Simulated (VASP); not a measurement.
Input of a VASP 6.6.1 run:

INCAR

```
SYSTEM = IrO2
PREC     = Accurate       ! precision mode
ENCUT    = 520            ! plane-wave cutoff, eV
EDIFF    = 1E-6           ! SCF threshold, eV
ISMEAR   = 0              ! smearing method
SIGMA    = 0.1            ! smearing width, eV
LREAL    = .FALSE.        ! projectors in reciprocal space
LASPH    = .TRUE.         ! aspherical terms in the spheres
NELM     = 120            ! most SCF steps
ALGO     = Normal         ! electronic algorithm
ISIF     = 2              ! what is computed and relaxed
LWAVE    = .FALSE.        ! write WAVECAR
LCHARG   = .FALSE.        ! write CHGCAR
LDIPOL   = .TRUE.       
IDIPOL   = 3            
DIPOL    = 0.5 0.5 0.500
GGA      = PS             ! functional
NBANDS   = 78             ! bands
GGA_COMPAT= .FALSE.      
NELMDL   = -8
```

File KPOINTS:

```
regular mesh
0
G
  11 8 1
  0 0 0
```

POSCAR

```
IrO2
1.0
    3.1535737068      0.0000000000      0.0000000000
    0.0000000000      4.4714886299      0.0000000000
    0.0000000000      0.0000000000     27.8887801791
O Ir
12 6
Direct
    0.5000000000      0.1499322561      0.2650762109
    0.5000000000      0.7975281996      0.3274700585
    0.0000000000      0.3002723639      0.3513690950
    0.0000000000      0.7063034830      0.4093852790
    0.5000000000      0.2044528235      0.4300924177
    0.5000000000      0.8137161615      0.4900085956
    0.0000000000      0.3137143888      0.5099919081
    0.0000000000      0.7044523583      0.5699080175
    0.5000000000      0.2063029459      0.5906147050
    0.5000000000      0.8002773927      0.6486314625
    0.0000000000      0.2975348817      0.6725296405
    0.0000000000      0.6499456990      0.7349226364
    0.0000000000      0.0100804053      0.2986650063
    0.5000000000      0.5088829289      0.3792631760
    0.0000000000      0.0088169616      0.4599638601
    0.5000000000      0.5088170828      0.5400364421
    0.0000000000      0.0088846453      0.6207369769
    0.5000000000      0.5100850221      0.7013345119
```

Potentials or basis: VASP PAW PBE potentials, release 64 (O, Ir).

Command:

```console
$ cat potpaw_PBE.64/O/POTCAR potpaw_PBE.64/Ir/POTCAR > POTCAR
$ mpirun -np 1 vasp_std > vasp.out
```

Problem. Predict the largest force.

Solution. 0.231 eV/Å.

Problem. Predict the band gap on the k mesh.

Solution. Zero (bands 63 and 64 overlap by 0.58 eV).

Forces in eV/Å, atoms in the order of the input:
```
O    0.000  0.122 -0.197
O    0.000 -0.004 -0.085
O    0.000 -0.027  0.014
O    0.000  0.007  0.004
O    0.000  0.007 -0.011
O    0.000 -0.003  0.002
O    0.000 -0.004 -0.002
O    0.000  0.008  0.013
O    0.000  0.006 -0.003
O    0.000 -0.025 -0.015
O    0.000 -0.005  0.083
O    0.000  0.120  0.196
Ir   0.000 -0.097 -0.022
Ir   0.000  0.003  0.044
Ir   0.000 -0.007 -0.007
Ir   0.000 -0.007  0.006
Ir   0.000  0.003 -0.043
Ir   0.000 -0.098  0.023
```

Caveat: the PAW data sets were made with another functional, which shifts forces and pressure a little; spin-orbit coupling is left out, which moves the levels of the heavy elements.

A run of the PBEsol single point behind this (18 atoms in its input) needed 33 min of wall time on one MPI rank of AMD EPYC 9R45 (Zen 5). The host was shared with other jobs, which can slow a run.
